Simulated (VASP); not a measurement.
Input of a VASP 6.6.1 run:

The input INCAR:

```
SYSTEM = Pt
  PREC = Accurate
  ENCUT = 500
  EDIFF = 1E-6
  ISMEAR = -1
  SIGMA = 0.05
  LREAL = .FALSE.
  LASPH = .TRUE.
  NELM = 200
  ALGO = Normal
  ISIF = 2
  LWAVE = .FALSE.
  LCHARG = .FALSE.
  ISPIN = 2
  MAGMOM = 0.194 0.194
  LORBIT = 11
  LMAXMIX = 4
  GGA = PE
  NBANDS = 21
  GGA_COMPAT = .FALSE.
```

KPOINTS

```
regular mesh
0
G
  15 15 15
  0 0 0
```

POSCAR

```
Pt
1.0
    0.0000000000      2.8484277877      2.8484277877
    2.8484277877      0.0000000000      2.8484277877
    2.8484277877      2.8484277877      0.0000000000
Pt
2
Direct
    0.1250000000      0.1250000000      0.1250000000
    0.8750000000      0.8750000000      0.8750000000
```

Potentials or basis: VASP PAW PBE potentials, release 64 (Pt).

Launch:

```sh
$ cat potpaw_PBE.64/Pt/POTCAR > POTCAR
$ mpirun -np 1 vasp_std > vasp.out
```

**Question.** Estimate the pressure.

**Answer.** 4.8 GPa.

**Question.** Predict the net moment.

**Answer.** 0.00 μB per cell.

**Question.** Estimate the band gap on the k mesh.

**Answer.** Zero (filled and empty bands overlap).

Caveat: the cell stands under pressure; spin-orbit coupling is left out, which moves the levels of the heavy elements.

The PBE single point behind this (2 atoms in its input) took 5.1 min of wall time on one MPI rank of virtual AMD Turin. The host was shared with other jobs.
